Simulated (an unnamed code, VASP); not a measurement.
# NiN2: VASP beside the unnamed code

File INCAR:

```
SYSTEM = NiN2
PREC = Accurate
ENCUT = 600
EDIFF = 1E-7
ISMEAR = 0
SIGMA = 0.1
LREAL = .False.
LASPH = .True.
NELM = 120
ALGO = Normal
ISIF = 3
LWAVE = .False.
LCHARG = .False.
GGA = PE
IBRION = 2
NSW = 90
EDIFFG = -0.04
GGA_COMPAT = .False.
NELMIN = 4
```

The input KPOINTS:

```
regular mesh
0
Gamma
  6 6 6
  0 0 0
```

The input POSCAR:

```
NiN2
1.0
    0.0000000000      2.2678370726      2.2678370726
    2.2678370726      0.0000000000      2.2678370726
    2.2678370726      2.2678370726      0.0000000000
Ni N
1 2
Direct
    0.0000000000      0.0000000000      0.0000000000
    0.2500000000      0.2500000000      0.2500000000
    0.7500000000      0.7500000000      0.7500000000
```

Input for the unnamed code:

```yaml
crystal:
  lattice:
    - [0.0, 2.2678370726, 2.2678370726]
    - [2.2678370726, 0.0, 2.2678370726]
    - [2.2678370726, 2.2678370726, 0.0]
  atoms:
    - { symbol: Ni, position: [0.0, 0.0, 0.0] }
    - { symbol: "N", position: [0.25, 0.25, 0.25] }
    - { symbol: "N", position: [0.75, 0.75, 0.75] }
basis:
  ecutwfc: 420
kpoints:
  mp_grid: { grid: [6, 6, 6] }
hamiltonian:
  xc: pbe
scf:
  occupations: { method: gaussian, width: 0.1 }
  lower_state_search: "off"
output:
  forces: true
  stress: true
  eigenvalues: true
relax:
  adjacent_minimum: "off"
  f_tol: 0.04
  max_steps: 70
  cell: { stress_tol: 0.4 }
```

Alike in both runs: task relaxation of cell and atoms; functional PBE; k mesh 6 × 6 × 6; occupations gaussian, width 0.1 eV; no spin polarisation.

|  | VASP | unnamed code |
| --- | --- | --- |
| version | VASP 6.6.1 | unnamed code |
| potentials or method | VASP PAW PBE potentials, release 64 (Ni, N) | scalar-relativistic, plane waves, PAW |
| plane-wave cutoff (eV) | 600 | 420 |
| valence electrons in the cell | 20 | 28 |

|  | VASP | unnamed code | unnamed code less VASP |
| --- | --- | --- | --- |
| gap on the k mesh at the Fermi level, each at its own relaxed structure (eV) | none | none | - |
| relaxed volume (Å³/atom) | 8.43 | 8.42 | -0.012 |
| relaxed length of the cell vector where the two differ most in proportion (Å) | 3.295 | 3.293 | -0.0016 |

A gap of «none» marks a metal or a gap that the smearing closes. VASP's potentials hold 20 valence electrons a cell and the unnamed code's 28, so a difference there can come from the potentials and not from the codes.

The k mesh is coarse, so the values compare programs but aren't converged.

Run times:

- unnamed code: 5.8 s of wall time on 1 thread of an Arm Neoverse V1, started by `dft run input.yaml --threads 1 --pin off --max-ram 2560MiB --backend cpu --events-out ev --progress --plain --runs-dir out`.

Each run was timed once on a shared host, so it is rough. The unnamed code's time covers its whole relaxation, of 7 steps. The unnamed code was a development build. These times show the scale of the cost.
